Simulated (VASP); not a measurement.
**Cu: single point with PBE**

Crystal: Cu.

```xyz
2
Lattice="2.8772 0.0000 0.0000 0.0000 2.8772 0.0000 0.0000 0.0000 2.8929" Properties=species:S:1:pos:R:3 pbc="T T T"
Cu    0.0000    1.4386    2.1690
Cu    1.4386    0.0000    0.7239
```

The cell was generated, and may not be a known phase.

```yaml
Program: VASP 6.6.1
Task: single point
Functional: PBE
Potentials_or_basis: VASP PAW PBE potentials, release 64 (Cu)
Cutoff: 520 eV
k_mesh: 6 × 6 × 6
Occupations: gaussian, width 0.1 eV
Spin: no spin polarisation
```

The pressure is 1.4 GPa. The largest force is 0.009 eV/Å and the band gap on the k mesh is zero (bands 11 and 12 overlap by 7.75 eV).

Forces in eV/Å, atoms in the order of the input:
```
Cu   0.000  0.000  0.009
Cu   0.000  0.000 -0.009
```

Levels at points of the mesh, in eV from the Fermi level:
| k point | band 9 | band 10 | band 11 | band 12 | band 13 | band 14 |
| --- | --- | --- | --- | --- | --- | --- |
| (0.00, 0.00, 0.00) | -1.65 | -1.65 | -1.65 | 7.88 | 8.09 | 8.09 |
| (0.50, 0.00, 0.00) | -2.42 | -2.42 | -1.41 | -1.41 | 14.21 | 14.21 |
| (0.50, 0.50, 0.00) | -1.48 | -1.48 | -0.64 | -0.64 | 4.19 | 4.19 |
| (0.00, 0.00, 0.50) | -2.42 | -2.41 | -1.45 | -1.45 | 14.34 | 14.34 |
| (0.50, 0.00, 0.50) | -1.49 | -1.49 | -0.68 | -0.68 | 4.13 | 4.13 |
| (0.50, 0.50, 0.50) | -2.07 | -2.07 | 6.30 | 6.30 | 6.31 | 6.31 |

Wall time 7.2 s on 1 thread of Intel(R) Xeon(R) 6975P-C (Granite Rapids), with other jobs on the host, peak memory 0.14 GiB.

Caveat: the k points lie up to 0.36 Å⁻¹ apart, too coarse for converged energies and pressures of a metal.
